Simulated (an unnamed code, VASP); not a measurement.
**CuI in VASP and in the unnamed code**

```xyz
2
Lattice="0.0000 3.0315 3.0315 3.0315 0.0000 3.0315 3.0315 3.0315 0.0000" Properties=species:S:1:pos:R:3 pbc="T T T"
I     0.0000    0.0000    0.0000
Cu    4.5473    4.5473    4.5473
```

Alike in both runs: task single point; functional PBE; k mesh 8 × 8 × 8; occupations gaussian, width 0.026 eV; no spin polarisation.

|  | VASP | unnamed code |
| --- | --- | --- |
| version | VASP 6.6.1 | unnamed code |
| potentials or method | VASP PAW PBE potentials, release 64 (I, Cu), cutoff 520 eV | all-electron LAPW, scalar-relativistic |

The unnamed code gave:

| Property | Result |
| --- | --- |
| gap on the k mesh at the Fermi level (eV) | 1.12 |
| least direct gap on the mesh (eV) | 1.12 |
| pressure (GPa) | 0.3 |

**Question.** What did VASP give for the same quantities?

**Answer.** gap on the k mesh at the Fermi level (eV): 1.14; least direct gap on the mesh (eV): 1.14; pressure (GPa): 0.7.

The unnamed code ran all-electron here, and VASP with PAW potentials.

Neither program's run includes spin-orbit coupling.

Time and hardware:

|  | VASP | unnamed code |
| --- | --- | --- |
| wall time | not given | 16 s |
| run on | 1 core | 1 thread |
| processor | Intel Xeon 8259CL | Intel Xeon Platinum 8375C (Ice Lake) |
| launch command | `mpirun -np 1 vasp_std > vasp.out` | `dft run input.yaml --threads 1 --pin off --max-ram 3072MiB --backend cpu --events-out ev --progress --plain --runs-dir out` |

Each time is that of a single run on a shared host, so it is rough. A time includes anything else that the run computed. The unnamed code was a development build.
